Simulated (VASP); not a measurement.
# AlGaN2 (P3m1) in VASP: single point with LDA

Aim: the single point of AlGaN2 with LDA.

Program: VASP 6.6.1. These are calculated values, not measurements. Logs are shortened: lines on timing, memory, paths and dates and some standing lists are left out, and cuts for length are marked.

## Step 1: The cell of the first run

Symmetry: P3m1, No. 156, trigonal system. The conventional cell has a = 3.303 Å, b = 3.303 Å, c = 5.352 Å, α = 90.00°, β = 90.00°, γ = 120.00°. Al (site symmetry 3m) has 4 N at 1.99 to 2.00 Å within 2.6 Å. Within 2.7 Å of Ga (site symmetry 3m) lie 4 N at 2.03 to 2.06 Å. Within 2.6 Å of N (site symmetry 3m) lie 3 Al at 2.00 Å and 1 Ga at 2.06 Å. Within 2.6 Å of N (site symmetry 3m) lie 1 Al at 1.99 Å and 3 Ga at 2.03 Å.

## Step 2: Single point, LDA (strain +0.050 along x and y, +0.050 along z)

File INCAR:

```
PREC = Accurate
ENCUT = 600
EDIFF = 1E-6
ISMEAR = 0
SIGMA = 0.05
LREAL = False
LASPH = True
NELM = 120
ALGO = Normal
ISIF = 2
LWAVE = False
LCHARG = False
NBANDS = 21
GGA_COMPAT = False
```

File KPOINTS:

```
regular mesh
0
Gamma
  12 12 6
```

File POSCAR:

```
AlGaN2
1.0
    3.3025467763      0.0000000000      0.0000000000
   -1.6512733881      2.8600894055      0.0000000000
    0.0000000000      0.0000000000      5.3517384165
Al Ga N
1 1 2
Direct
    0.0000000000      0.0000000000      0.9992637700
    0.6666666667      0.3333333333      0.4971742100
    0.6666666667      0.3333333333      0.1118036400
    0.0000000000      0.0000000000      0.6281583900
```

Potentials or basis: VASP PAW LDA potentials, release 64 (Al, Ga_d, N).

Launch:

```
$ cat potpaw_LDA.64/Al/POTCAR potpaw_LDA.64/Ga_d/POTCAR potpaw_LDA.64/N/POTCAR > POTCAR
$ mpirun -np 1 vasp_std > vasp.out
```

OUTCAR:

```text
PREC = Accurate
   ENCUT = 600
   EDIFF = 1E-6
   ISMEAR = 0
   LREAL = False
   LASPH = True
   NELM = 120
   ISIF = 2

 ion  position               nearest neighbor table
   1  0.000  0.000  0.999-   4 1.99   3 2.00   3 2.00   3 2.00
   2  0.667  0.333  0.497-   4 2.03   4 2.03   4 2.03   3 2.06
   3  0.667  0.333  0.112-   1 2.00   1 2.00   1 2.00   2 2.06
   4  0.000  0.000  0.628-   1 1.99   2 2.03   2 2.03   2 2.03

  LATTYP: Found a hexagonal cell.
 ALAT       =     3.3025467763
 C/A-ratio  =     1.6204883016

  Lattice vectors:

 A1 = (   3.3025467763,   0.0000000000,   0.0000000000)
 A2 = (  -1.6512733881,   2.8600894055,   0.0000000000)
 A3 = (   0.0000000000,   0.0000000000,   5.3517384165)

Analysis of symmetry for initial positions (statically):
=====================================================================
 Subroutine PRICEL returns:
 Original cell was already a primitive cell.

 Routine SETGRP: Setting up the symmetry group for a
 hexagonal supercell.

 Subroutine GETGRP returns: Found  6 space group operations
 (whereof  6 operations were pure point group operations)
 out of a pool of 24 trial point group operations.

The static configuration has the point symmetry C_3v.

Analysis of symmetry for dynamics (positions and initial velocities):
=====================================================================
 Subroutine PRICEL returns:
 Original cell was already a primitive cell.

 Routine SETGRP: Setting up the symmetry group for a
 hexagonal supercell.

 Subroutine GETGRP returns: Found  6 space group operations
 (whereof  6 operations were pure point group operations)
 out of a pool of 24 trial point group operations.

The dynamic configuration has the point symmetry C_3v.

 Subroutine INISYM returns: Found  6 space group operations
 (whereof  6 operations are pure point group operations),
 and found     1 'primitive' translations

----------------------------------------------------------------------------------------

                                     Primitive cell

  volume of cell :      50.5503

  direct lattice vectors                    reciprocal lattice vectors
     3.302546776  0.000000000  0.000000000     0.302796620  0.174819710  0.000000000
    -1.651273388  2.860089406  0.000000000     0.000000000  0.349639420  0.000000000
     0.000000000  0.000000000  5.351738416     0.000000000  0.000000000  0.186855172

  length of vectors
     3.302546776  3.302546776  5.351738416     0.349639420  0.349639420  0.186855172

  position of ions in fractional coordinates (direct lattice)
     0.000000000  0.000000000  0.999263770
     0.666666667  0.333333333  0.497174210
     0.666666667  0.333333333  0.111803640
     0.000000000  0.000000000  0.628158390

  ion indices of the primitive-cell ions
   primitive index   ion index
                 1           1
                 2           2
                 3           3
                 4           4

----------------------------------------------------------------------------------------

 KPOINTS: regular mesh

Automatic generation of k-mesh.
 Grid dimensions read from file:
 generate k-points for:   12   12    6

 Generating k-lattice:

  Cartesian coordinates                     Fractional coordinates (reciprocal lattice)
     0.025233052  0.014568309  0.000000000     0.083333333  0.000000000  0.000000000
     0.000000000  0.029136618  0.000000000     0.000000000  0.083333333  0.000000000
     0.000000000  0.000000000  0.031142529     0.000000000  0.000000000  0.166666667

  Length of vectors
     0.029136618  0.029136618  0.031142529

  Shift w.r.t. Gamma in fractional coordinates (k-lattice)
     0.000000000  0.000000000  0.000000000

 Subroutine IBZKPT returns following result:
 ===========================================

 Found    100 irreducible k-points:

 Following reciprocal coordinates:
            Coordinates               Weight
  0.000000  0.000000  0.000000      1.000000
  0.083333  0.000000  0.000000      6.000000
  0.166667  0.000000  0.000000      6.000000
  0.250000  0.000000  0.000000      6.000000
  0.333333  0.000000  0.000000      6.000000
  0.416667  0.000000  0.000000      6.000000
[... 16 lines left out ...]
  0.166667  0.000000  0.166667      6.000000
  0.000000  0.166667  0.166667      6.000000
 [... further k-points ...]
   k-points           NKPTS =    100   k-points in BZ     NKDIM =    100   number of bands    NBANDS=     21
   number of dos      NEDOS =    301   number of ions     NIONS =      4
   total plane-waves  NPLWV =  37632
   dimension x,y,z NGX =    28 NGY =   28 NGZ =   48
   dimension x,y,z NGXF=    56 NGYF=   56 NGZF=   96
   ions per type =               1   1   2
   NGX,Y,Z   is equivalent  to a cutoff of  14.09, 14.09, 14.91 a.u.
   NGXF,Y,Z  is equivalent  to a cutoff of  28.19, 28.19, 29.82 a.u.
 SYSTEM =  unknown system
   PREC   = accura    normal or accurate (medium, high low for compatibility)
   ISTART =      0    job   : 0-new  1-cont  2-samecut
   ICHARG =      2    charge: 1-file 2-atom 10-const
   ISPIN  =      1    spin polarized calculation?
   LNONCOLLINEAR =      F non collinear calculations
   LSORBIT =      F    spin-orbit coupling
   LASPH  =      T    aspherical Exc in radial PAW
   ENCUT  =  600.0 eV  44.10 Ry    6.64 a.u.   6.60  6.60 10.69*2*pi/ulx,y,z
   NELM   =    120;   NELMIN=  2; NELMDL= -5     # of ELM steps
   EDIFF  = 0.1E-05   stopping-criterion for ELM
   LREAL  =      F    real-space projection
   EDIFFG = 0.1E-04   stopping-criterion for IOM
   NSW    =      0    number of steps for IOM
   IBRION =     -1    ionic relax: 0-MD 1-quasi-New 2-CG
   NFREE  =      0    steps in history (QN), initial steepest desc. (CG)
   ISIF   =      2    stress and relaxation
   ISYM   =      2    0-nonsym 1-usesym 2-fastsym
   POTIM  = 0.5000    time-step for ionic-motion
   TEBEG  =    0.0;   TEEND  =   0.0 temperature during run
   PSTRESS=    0.0 pullay stress
   NELECT =      26.0000    total number of electrons
   NUPDOWN=      -1.0000    fix difference up-down
   EMIN   =  10.00;   EMAX   =-10.00  energy-range for DOS
   EFERMI =   0.00;   METHOD = LEGACY
   ISMEAR =     0;   SIGMA  =   0.05  broadening in eV -4-tet -1-fermi 0-gaus
   EFERMI_NEDOS =   21; number of points for ismear=-14 and -15
   IALGO  =     38    algorithm
   IMIX   =      4    mixing-type and parameters
     AMIX     =   0.40;   BMIX     =  1.00
     AMIX_MAG =   1.60;   BMIX_MAG =  1.00
  volume/ion in A,a.u.               =      12.64        85.28
  Fermi-wavevector in a.u.,A,eV,Ry     =   1.311671  2.478698 23.408549  1.720480
  Thomas-Fermi vector in A             =   2.442116
   LORBIT       =      0    0 simple, 1 ext, 2 COOP (PROOUT), +10 PAW based schemes
   GGA     = CA    functional components
   LHFCALC =     F    Hartree Fock is set to
   AEXX    =    0.0000 exact exchange contribution
   IVDW    =     0    specifies the selected vdW correction
   LEPSILON=     F    determine dielectric tensor
   LRPA    =     F    only Hartree local field effects (RPA)
 non-spin polarized calculation
 Gauss-broadening in eV      SIGMA  =   0.05
  energy-cutoff  :      600.00
  volume of cell :       50.55
 maximum number of plane-waves:      1737
 NGX is ok and might be reduce to    28
   NGX = 13   NGY = 13   NGZ = 21

 number of electron      25.9999998 magnetization

 Free energy of the ion-electron system (eV)
  ---------------------------------------------------
  ext. energy  EPLUGINS =         0.00000000
  ---------------------------------------------------
  free energy    TOTEN  =       -29.66090111 eV

  energy without entropy =      -29.66090111  energy(sigma->0) =      -29.66090111

 E-fermi :   4.3652     XC(G=0): -11.0175

 val. band max:        4.0769438015   @ k =   0.0000   0.0000   0.0000
 cond. band min:       5.9286246107   @ k =   0.0000   0.0000   0.0000
 fundamental gap:      1.8516808092
 Fermi energy:         4.3651704053

 k-point     1 :       0.0000    0.0000    0.0000
  band No.  band energies     occupation
      1     -10.4077      2.00000
      2      -9.7777      2.00000
      3      -9.1941      2.00000
      4      -9.1941      2.00000
      5      -9.0247      2.00000
      6      -9.0247      2.00000
[... 13 lines left out ...]
     20      15.0390      0.00000
     21      15.0390      0.00000

 k-point     2 :       0.0833    0.0000    0.0000
  band No.  band energies     occupation
      1     -10.3526      2.00000
      2      -9.7645      2.00000
      3      -9.1853      2.00000
      4      -9.1753      2.00000
      5      -9.0299      2.00000
      6      -9.0250      2.00000
[... 13 lines left out ...]
     20      14.9012      0.00000
     21      15.1538      0.00000

 k-point     3 :       0.1667    0.0000    0.0000
  band No.  band energies     occupation
      1     -10.2145      2.00000
      2      -9.7231      2.00000
      3      -9.1620      2.00000
      4      -9.1110      2.00000
      5      -9.0345      2.00000
      6      -9.0247      2.00000
[... 13 lines left out ...]
     20      14.9197      0.00000
     21      15.4162      0.00000
[... 457 lines left out ...]
 k-point    23 :       0.1667    0.0000    0.1667
  band No.  band energies     occupation
      1     -10.1753      2.00000
      2      -9.6928      2.00000
      3      -9.1621      2.00000
      4      -9.1093      2.00000
      5      -9.0301      2.00000
      6      -9.0249      2.00000
[... 13 lines left out ...]
     20      14.8192      0.00000
     21      15.2085      0.00000

 k-point    24 :       0.0000    0.1667    0.1667
  band No.  band energies     occupation
      1     -10.1780      2.00000
      2      -9.6912      2.00000
      3      -9.1621      2.00000
      4      -9.0985      2.00000
      5      -9.0363      2.00000
      6      -9.0249      2.00000
[... 13 lines left out ...]
     20      14.5402      0.00000
     21      15.4086      0.00000

 [... further k-points ...]

------------------------ aborting loop because EDIFF is reached ----------------------------------------

  FORCE on cell =-STRESS in cart. coord.  units (eV):
  Direction    XX          YY          ZZ          XY          YZ          ZX
  --------------------------------------------------------------------------------------
  -------------------------------------------------------------------------------------
  Total       -7.8076746     -7.8076746     -7.5818119     -0.0000000      0.0000000      0.0000000
  in kB     -247.4621747   -247.4621747   -240.3035151     -0.0000000      0.0000000      0.0000000
  external PRESSURE =    -245.0759548 kB  Pullay stress =       0.0000000 kB

 VOLUME and BASIS-vectors are now :
 -----------------------------------------------------------------------------
  energy-cutoff  :      600.00
  volume of cell :       50.55
      direct lattice vectors                 reciprocal lattice vectors
     3.302546776  0.000000000  0.000000000     0.302796620  0.174819710  0.000000000
    -1.651273388  2.860089406  0.000000000     0.000000000  0.349639420  0.000000000
     0.000000000  0.000000000  5.351738416     0.000000000  0.000000000  0.186855172

 POSITION                                       TOTAL-FORCE (eV/Angst)
 -----------------------------------------------------------------------------------
      0.00000      0.00000      5.34780        -0.000000     -0.000000     -0.069497
      1.65127      0.95336      2.66075        -0.000000      0.000000      0.097110
      1.65127      0.95336      0.59834         0.000000     -0.000000      0.090270
      0.00000      0.00000      3.36174         0.000000      0.000000     -0.117883
 -----------------------------------------------------------------------------------
    total drift:                               -0.000000      0.000000      0.000216

  FREE ENERGIE OF THE ION-ELECTRON SYSTEM (eV)
  ---------------------------------------------------
  free  energy   TOTEN  =       -29.6609011089 eV

  energy  without entropy=      -29.6609011089  energy(sigma->0) =      -29.66090111
```

Wall time 2.8 min (1 thread of Intel Xeon 8481C, shared host); peak memory 0.26 GiB.

What came out:

| Item | Value |
| --- | --- |
| Free energy | -29.6609 eV |
| Pressure | -24.5 GPa |
| Largest force | 0.118 eV/Å |
| Band gap on the k mesh | 1.85 eV |

Forces in eV/Å, atoms in the order of the input:
```
Al   0.000  0.000 -0.069
Ga   0.000  0.000  0.097
N    0.000  0.000  0.090
N    0.000  0.000 -0.118
```

Stress tensor (GPa, compression positive):
```
-24.75   0.00   0.00
  0.00 -24.75   0.00
  0.00   0.00 -24.03
```

Caveat: the cell differs from its parent crystal (strain +0.050 along x and y, +0.050 along z); the cell stands under tension.
